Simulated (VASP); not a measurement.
# Bi2TeSe2 (P1) in VASP: single point with PBE

Aim: the single point of Bi2TeSe2 with PBE.

Everything below comes from runs of VASP 6.6.1. Logs are shortened: lines on timing, memory, paths and dates and some standing lists are left out, and cuts for length are marked.

### Step 1. The cell of the first run

The typed cell holds 5 atoms: a = 4.221 Å, b = 4.148 Å, c = 10.478 Å, α = 76.96°, β = 102.47°, γ = 121.58°.

### Step 2. Single point, PBE

The input, INCAR:

```
SYSTEM = Bi2TeSe2
ALGO = Normal
EDIFF = 1E-6
ENCUT = 400
GGA = PE
GGA_COMPAT = .False.
ISIF = 2
ISMEAR = 1
LASPH = .True.
LCHARG = .True.
LELF = .True.
LREAL = .False.
LVHAR = .True.
LWAVE = .False.
NBANDS = 32
NELM = 120
PREC = Accurate
SIGMA = 0.0895
```

The input, KPOINTS:

```
k-points
0
Gamma
  4 4 2
  0 0 0
```

The input, POSCAR:

```
Bi2TeSe2
1.0
    4.2211120000     -0.0361730000     -0.0276040000
   -2.1418830000      3.5518880000      0.0514870000
   -2.1850910000      1.2970550000     10.1655050000
Bi Se Te
2 2 1
Direct
    0.4644737427      0.6596507740      0.1848485534
    0.6186186195      0.4641913926      0.8102975235
    0.2009609230      0.8086835254      0.6098739449
    0.8279715947      0.2449613124      0.3606208452
    0.0144891897      0.9831425339      0.0138274390
```

Potentials or basis: VASP PAW PBE potentials, release 64 (Bi_d, Se, Te).

Started as:

```bash
$ cat potpaw_PBE.64/Bi_d/POTCAR potpaw_PBE.64/Se/POTCAR potpaw_PBE.64/Te/POTCAR > POTCAR
$ mpirun -np 1 vasp_std > vasp.out
```

OUTCAR:

```text
SYSTEM = Bi2TeSe2
   EDIFF = 1E-6
   ENCUT = 400
   GGA = PE
   ISIF = 2
   ISMEAR = 1
   LASPH = .True.
   LREAL = .False.
   NELM = 120
   PREC = Accurate

 ion  position               nearest neighbor table
   1  0.464  0.660  0.185-   5 2.80   4 2.92   5 2.96   4 2.97   4 3.07   5 3.15
   2  0.619  0.464  0.810-   5 2.96   3 3.04   3 3.11   5 3.18   3 3.30   5 3.37
   3  0.201  0.809  0.610-   2 3.04   2 3.11   2 3.30
   4  0.828  0.245  0.361-   1 2.92   1 2.97   1 3.07
   5  0.014  0.983  0.014-   1 2.80   1 2.96   2 2.96   1 3.15   2 3.18   2 3.37

  LATTYP: Found a triclinic cell.
 ALAT       =     4.1480383390
 B/A-ratio  =     0.9847081486
 C/A-ratio  =     2.5260821158
 COS(alpha) =     0.0060643888
 COS(beta)  =     0.2257160009
 COS(gamma) =     0.4742453850

  Lattice vectors:

 A1 = (   2.1418830000,  -3.5518880000,  -0.0514870000)
 A2 = (  -2.0792290000,  -3.5157150000,  -0.0238830000)
 A3 = (   2.1850910000,  -1.2970550000, -10.1655050000)

Analysis of symmetry for initial positions (statically):
=====================================================================
 Subroutine PRICEL returns:
 Original cell was already a primitive cell.

 Routine SETGRP: Setting up the symmetry group for a
 triclinic supercell.

 Subroutine GETGRP returns: Found  1 space group operations
 (whereof  1 operations were pure point group operations)
 out of a pool of  2 trial point group operations.

The static configuration has the point symmetry C_1 .

Analysis of symmetry for dynamics (positions and initial velocities):
=====================================================================
 Subroutine PRICEL returns:
 Original cell was already a primitive cell.

 Routine SETGRP: Setting up the symmetry group for a
 triclinic supercell.

 Subroutine GETGRP returns: Found  1 space group operations
 (whereof  1 operations were pure point group operations)
 out of a pool of  2 trial point group operations.

The dynamic configuration has the point symmetry C_1 .

 Subroutine INISYM returns: Found  1 space group operations
 (whereof  1 operations are pure point group operations),
 and found     1 'primitive' translations

----------------------------------------------------------------------------------------

                                     Primitive cell

  volume of cell :     151.2076

  direct lattice vectors                    reciprocal lattice vectors
     4.221112000 -0.036173000 -0.027604000     0.238347514  0.143252189  0.032955081
    -2.141883000  3.551888000  0.051487000     0.002195081  0.283381392 -0.035685861
    -2.185091000  1.297055000 10.165505000     0.000636105 -0.001046296  0.098642128

  length of vectors
     4.221357244  4.148038339 10.478285464     0.280029935  0.285627926  0.098649728

  position of ions in fractional coordinates (direct lattice)
     0.464473743  0.659650774  0.184848553
     0.618618619  0.464191393  0.810297523
     0.200960923  0.808683525  0.609873945
     0.827971595  0.244961312  0.360620845
     0.014489190  0.983142534  0.013827439

  ion indices of the primitive-cell ions
   primitive index   ion index
                 1           1
                 2           2
                 3           3
                 4           4
                 5           5

----------------------------------------------------------------------------------------

 KPOINTS: k-points

Automatic generation of k-mesh.
 Grid dimensions read from file:
 generate k-points for:    4    4    2

 Generating k-lattice:

  Cartesian coordinates                     Fractional coordinates (reciprocal lattice)
     0.059586879  0.035813047  0.008238770     0.250000000  0.000000000  0.000000000
     0.000548770  0.070845348 -0.008921465     0.000000000  0.250000000  0.000000000
     0.000318052 -0.000523148  0.049321064    -0.000000000  0.000000000  0.500000000

  Length of vectors
     0.070007484  0.071406982  0.049324864

  Shift w.r.t. Gamma in fractional coordinates (k-lattice)
     0.000000000  0.000000000  0.000000000

 Subroutine IBZKPT returns following result:
 ===========================================

 Found     20 irreducible k-points:

 Following reciprocal coordinates:
            Coordinates               Weight
  0.000000  0.000000  0.000000      1.000000
  0.250000  0.000000 -0.000000      2.000000
  0.500000  0.000000 -0.000000      1.000000
 -0.000000  0.250000  0.000000      2.000000
  0.250000  0.250000  0.000000      2.000000
  0.500000  0.250000 -0.000000      2.000000
[... 12 lines left out ...]
  0.250000  0.500000  0.500000      2.000000
  0.500000  0.500000  0.500000      1.000000
   k-points           NKPTS =     20   k-points in BZ     NKDIM =     20   number of bands    NBANDS=     32
   number of dos      NEDOS =    301   number of ions     NIONS =      5
   total plane-waves  NPLWV =  54880
   dimension x,y,z NGX =    28 NGY =   28 NGZ =   70
   dimension x,y,z NGXF=    56 NGYF=   56 NGZF=  140
   ions per type =               2   2   1
   NGX,Y,Z   is equivalent  to a cutoff of  11.03, 11.22, 11.11 a.u.
   NGXF,Y,Z  is equivalent  to a cutoff of  22.05, 22.44, 22.21 a.u.
 SYSTEM =  Bi2TeSe2
   PREC   = accura    normal or accurate (medium, high low for compatibility)
   ISTART =      0    job   : 0-new  1-cont  2-samecut
   ICHARG =      2    charge: 1-file 2-atom 10-const
   ISPIN  =      1    spin polarized calculation?
   LNONCOLLINEAR =      F non collinear calculations
   LSORBIT =      F    spin-orbit coupling
   LASPH  =      T    aspherical Exc in radial PAW
   ENCUT  =  400.0 eV  29.40 Ry    5.42 a.u.   6.88  6.76 17.09*2*pi/ulx,y,z
   NELM   =    120;   NELMIN=  2; NELMDL= -5     # of ELM steps
   EDIFF  = 0.1E-05   stopping-criterion for ELM
   LREAL  =      F    real-space projection
   EDIFFG = 0.1E-04   stopping-criterion for IOM
   NSW    =      0    number of steps for IOM
   IBRION =     -1    ionic relax: 0-MD 1-quasi-New 2-CG
   NFREE  =      0    steps in history (QN), initial steepest desc. (CG)
   ISIF   =      2    stress and relaxation
   ISYM   =      2    0-nonsym 1-usesym 2-fastsym
   POTIM  = 0.5000    time-step for ionic-motion
   TEBEG  =    0.0;   TEEND  =   0.0 temperature during run
   PSTRESS=    0.0 pullay stress
   NELECT =      48.0000    total number of electrons
   NUPDOWN=      -1.0000    fix difference up-down
   EMIN   =  10.00;   EMAX   =-10.00  energy-range for DOS
   EFERMI =   0.00;   METHOD = LEGACY
   ISMEAR =     1;   SIGMA  =   0.09  broadening in eV -4-tet -1-fermi 0-gaus
   EFERMI_NEDOS =   21; number of points for ismear=-14 and -15
   IALGO  =     38    algorithm
   IMIX   =      4    mixing-type and parameters
     AMIX     =   0.40;   BMIX     =  1.00
     AMIX_MAG =   1.60;   BMIX_MAG =  1.00
  volume/ion in A,a.u.               =      30.24       204.08
  Fermi-wavevector in a.u.,A,eV,Ry     =   1.116771  2.110391 16.968873  1.247177
  Thomas-Fermi vector in A             =   2.253388
   LORBIT       =      0    0 simple, 1 ext, 2 COOP (PROOUT), +10 PAW based schemes
   GGA     = PE    functional components
   LHFCALC =     F    Hartree Fock is set to
   AEXX    =    0.0000 exact exchange contribution
   IVDW    =     0    specifies the selected vdW correction
   LEPSILON=     F    determine dielectric tensor
   LRPA    =     F    only Hartree local field effects (RPA)
 non-spin polarized calculation
 Methfessel and Paxton  Order N= 1 SIGMA  =   0.09
  energy-cutoff  :      400.00
  volume of cell :      151.21
 maximum number of plane-waves:      2760
   NGX = 13   NGY = 13   NGZ = 35

 number of electron      48.0000003 magnetization

 Free energy of the ion-electron system (eV)
  ---------------------------------------------------
  ext. energy  EPLUGINS =         0.00000000
  ---------------------------------------------------
  free energy    TOTEN  =       -18.04741477 eV

  energy without entropy =      -18.04758094  energy(sigma->0) =      -18.04747016

 E-fermi :   5.4083     XC(G=0):  -9.4369

 val. band max:        5.3331110869   @ k =   0.0000   0.0000   0.0000
 cond. band min:       5.7414896083   @ k =  -0.0000   0.5000   0.5000
 fundamental gap:      0.4083785215
 Fermi energy:         5.4083310185

 k-point     1 :       0.0000    0.0000    0.0000
  band No.  band energies     occupation
      1     -17.9219      2.00000
      2     -17.9174      2.00000
      3     -17.9000      2.00000
      4     -17.8829      2.00000
      5     -17.8752      2.00000
      6     -17.8639      2.00000
[... 24 lines left out ...]
     31      10.4797      0.00000
     32      11.2059      0.00000

 k-point     2 :       0.2500    0.0000   -0.0000
  band No.  band energies     occupation
      1     -17.9224      2.00000
      2     -17.9091      2.00000
      3     -17.9029      2.00000
      4     -17.8928      2.00000
      5     -17.8712      2.00000
      6     -17.8663      2.00000
[... 24 lines left out ...]
     31       9.6286      0.00000
     32      11.5098      0.00000

 k-point     3 :       0.5000    0.0000   -0.0000
  band No.  band energies     occupation
      1     -17.9279      2.00000
      2     -17.9104      2.00000
      3     -17.9031      2.00000
      4     -17.8949      2.00000
      5     -17.8703      2.00000
      6     -17.8629      2.00000
[... 24 lines left out ...]
     31       9.7821      0.00000
     32      10.4441      0.00000

 k-point     4 :      -0.0000    0.2500    0.0000
  band No.  band energies     occupation
      1     -17.9251      2.00000
      2     -17.9078      2.00000
      3     -17.8958      2.00000
      4     -17.8821      2.00000
      5     -17.8762      2.00000
      6     -17.8646      2.00000
[... 514 lines left out ...]
     31      10.2593      0.00000
     32      11.5722      0.00000

 k-point    19 :       0.2500    0.5000    0.5000
  band No.  band energies     occupation
      1     -17.9240      2.00000
      2     -17.9105      2.00000
      3     -17.8894      2.00000
      4     -17.8853      2.00000
      5     -17.8702      2.00000
      6     -17.8695      2.00000
[... 24 lines left out ...]
     31      10.6808      0.00000
     32      10.9990      0.00000

 k-point    20 :       0.5000    0.5000    0.5000
  band No.  band energies     occupation
      1     -17.9265      2.00000
      2     -17.9146      2.00000
      3     -17.8956      2.00000
      4     -17.8848      2.00000
      5     -17.8754      2.00000
      6     -17.8633      2.00000
[... 24 lines left out ...]
     31       9.8652      0.00000
     32      10.4796      0.00000

------------------------ aborting loop because EDIFF is reached ----------------------------------------

  FORCE on cell =-STRESS in cart. coord.  units (eV):
  Direction    XX          YY          ZZ          XY          YZ          ZX
  --------------------------------------------------------------------------------------
  -------------------------------------------------------------------------------------
  Total        4.1554270      4.2134523      0.4196462      1.2754740     -0.7677658     -1.1321752
  in kB       44.0304014     44.6452303      4.4465203     13.5147678     -8.1351534    -11.9963910
  external PRESSURE =      31.0407173 kB  Pullay stress =       0.0000000 kB

 VOLUME and BASIS-vectors are now :
 -----------------------------------------------------------------------------
  energy-cutoff  :      400.00
  volume of cell :      151.21
      direct lattice vectors                 reciprocal lattice vectors
     4.221112000 -0.036173000 -0.027604000     0.238347514  0.143252189  0.032955081
    -2.141883000  3.551888000  0.051487000     0.002195081  0.283381392 -0.035685861
    -2.185091000  1.297055000 10.165505000     0.000636105 -0.001046296  0.098642128

 POSITION                                       TOTAL-FORCE (eV/Angst)
 -----------------------------------------------------------------------------------
      0.14379      2.56596      1.90022        -0.616332     -0.466683      3.342376
     -0.15356      2.67738      8.24391         0.160825     -0.460331     -2.954108
     -2.21646      3.65612      6.23577        -0.016458      0.030068      2.025389
      2.18229      1.30787      3.65565         0.056253     -0.242945     -0.842429
     -2.07483      3.50942      0.19078         0.415711      1.139891     -1.571228
 -----------------------------------------------------------------------------------
    total drift:                                0.000251     -0.000329     -0.000664

  FREE ENERGIE OF THE ION-ELECTRON SYSTEM (eV)
  ---------------------------------------------------
  free  energy   TOTEN  =       -18.0474147701 eV

  energy  without entropy=      -18.0475809428  energy(sigma->0) =      -18.04747016
```

Wall time 69 s (1 thread of Intel Xeon 8481C, shared host); peak memory 0.25 GiB.

What came out:

```yaml
Free_energy: -18.0474 eV
Pressure: 3.1 GPa
Largest_force: 3.431 eV/Å
Band_gap_on_the_k_mesh: 0.41 eV (least direct gap 0.55 eV)
```

Forces on the atoms (eV/Å):
```
Bi  -0.616 -0.467  3.342
Bi   0.161 -0.460 -2.954
Se  -0.016  0.030  2.025
Se   0.056 -0.243 -0.842
Te   0.416  1.140 -1.571
```

Stress tensor (GPa, compression positive):
```
 4.40  1.35 -1.20
 1.35  4.46 -0.81
-1.20 -0.81  0.44
```

Levels at points of the mesh, in eV from the valence-band top:
```
           k point  band 22  band 23  band 24  band 25  band 26  band 27
(0.00, 0.00, 0.00)    -0.69    -0.24     0.00     0.55     1.13     1.15
(0.50, 0.00, 0.00)    -2.04    -0.74    -0.47     0.67     1.11     1.87
(0.00, 0.50, 0.00)    -2.20    -0.90    -0.66     0.55     0.83     1.84
(0.50, 0.50, 0.00)    -1.33    -1.13    -0.92     0.52     1.67     1.87
(0.00, 0.00, 0.50)    -0.83    -0.66    -0.26     1.16     1.31     1.44
(0.50, 0.00, 0.50)    -1.46    -1.32    -0.93     0.61     1.50     1.83
(0.00, 0.50, 0.50)    -1.71    -1.54    -1.07     0.41     1.40     1.70
(0.50, 0.50, 0.50)    -1.89    -0.61    -0.41     0.80     1.25     1.98
```

Caveat: the k points lie up to 0.44 Å⁻¹ apart; spin-orbit coupling is left out, which moves the levels of the heavy elements; forces of over 1 eV/Å act on the atoms, so gaps and moduli don't describe the material at rest. A k mesh can miss the band edges.
